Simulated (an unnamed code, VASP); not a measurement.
AlAs: VASP beside the unnamed code

The input INCAR:

```
PREC = Accurate
ENCUT = 500
EDIFF = 1E-6
ISMEAR = -1
SIGMA = 0.03
LREAL = False
LASPH = True
NELM = 120
ALGO = Normal
ISIF = 2
LWAVE = False
LCHARG = False
GGA = PE
NBANDS = 11
GGA_COMPAT = False
```

Contents of KPOINTS:

```
regular mesh
0
Gamma
  3 3 3
```

POSCAR

```
AlAs
1.0
    0.0000000000      2.8304000000      2.8304000000
    2.8304000000      0.0000000000      2.8304000000
    2.8304000000      2.8304000000      0.0000000000
As Al
1 1
Direct
    0.7500000000      0.7500000000      0.7500000000
    0.0000000000      0.0000000000      0.0000000000
```

input.yaml

```yaml
crystal:
  lattice:
    - [0.0, 2.8304, 2.8304]
    - [2.8304, 0.0, 2.8304]
    - [2.8304, 2.8304, 0.0]
  atoms:
    - { symbol: As, position: [0.75, 0.75, 0.75] }
    - { symbol: Al, position: [0.0, 0.0, 0.0] }
kpoints:
  mp_grid: { grid: [3, 3, 3] }
scf:
  occupations: { method: fermi_dirac, width: 0.03 }
hamiltonian:
  xc: pbe
  pseudopotentials: { kind: all_electron, lapw: { basis_error: 0.002 } }
output:
  forces: true
  stress: true
  eigenvalues: true
```

Alike in both runs: task single point; functional PBE; k mesh 3 × 3 × 3; occupations fermi-dirac, width 0.03 eV; no spin polarisation.

|  | VASP | unnamed code |
| --- | --- | --- |
| version | VASP 6.6.1 | unnamed code |
| potentials or method | VASP PAW PBE potentials, release 64 (As, Al), cutoff 500 eV | all-electron LAPW, scalar-relativistic |

```tsv
	VASP	unnamed code	unnamed code less VASP
gap on the k mesh at the Fermi level (eV)	1.93	1.94	+0.009
least direct gap on the mesh (eV)	2.05	2.04	-0.009
pressure (GPa)	3.9	3.7	-0.22
```

The unnamed code ran all-electron here, and VASP with PAW potentials.

The k mesh is coarse, so the values compare programs but aren't converged.

Run times:

- unnamed code: 1.6 s of wall time on 1 thread of an Intel Xeon Platinum 8488C (Sapphire Rapids), started by `dft run input.yaml --threads 1 --pin off --max-ram 3072MiB --backend cpu --events-out ev --progress --plain --runs-dir out`.

Each time is that of a single run on a host shared with other jobs, which can slow it. A time includes anything else that the run computed. The unnamed code was a development build.
